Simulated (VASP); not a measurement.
Crystal: W.

```
W
1.0
     2.59000    0.00000    0.00000
     0.00000    2.59000    0.00000
     0.00000    0.00000    2.59000
W
1
Direct
  0.00000 0.00000 0.00000
```

This isn't the form of W at room conditions, which is bcc.

| Quantity | Value |
| --- | --- |
| Program | VASP 6.6.1 |
| Task | relaxation of cell and atoms |
| Functional | PBEsol |
| Potentials or basis | VASP PAW PBE potentials, release 64 (W_sv) |
| Cutoff | 500 eV |
| k mesh | 17 × 17 × 17 |
| Occupations | methfessel-paxton, width 0.1 eV |
| Spin | no spin polarisation |

At the start: pressure 5.5 GPa; volume 17.37 Å³/atom.

Problem. How do energy, volume and symmetry change on relaxing?

Solution. Over 3 steps the energy falls by 6.6 meV/atom and the volume is 17.78 Å³/atom (+2.3 %); space group Pm-3m (No. 221, to 0.1 Å) before and after.

The path:
| step | energy change (eV) | largest force (eV/Å) | pressure (GPa) | volume (Å³) |
| --- | --- | --- | --- | --- |
| 1 | 0.0000 | 0.0000 | 5.48 | 17.37 |
| 2 | 0.0413 | 0.0000 | -12.71 | 18.91 |
| 3 | -0.0066 | 0.0000 | -0.12 | 17.78 |

Final structure:
```
W
1.0
     2.60996    0.00000    0.00000
     0.00000    2.60996    0.00000
     0.00000    0.00000    2.60996
W
1
Direct
  0.00000 0.00000 0.00000
```

Caveat: the PAW data sets were made with another functional, which shifts forces and pressure a little.

Timing: the PBEsol cell relaxation behind this took 27 s (wall time) on one MPI rank of Intel Xeon 8481C. The command was `mpirun -np 1 vasp_std > vasp.out`. The host was shared with other jobs, which can slow a run.
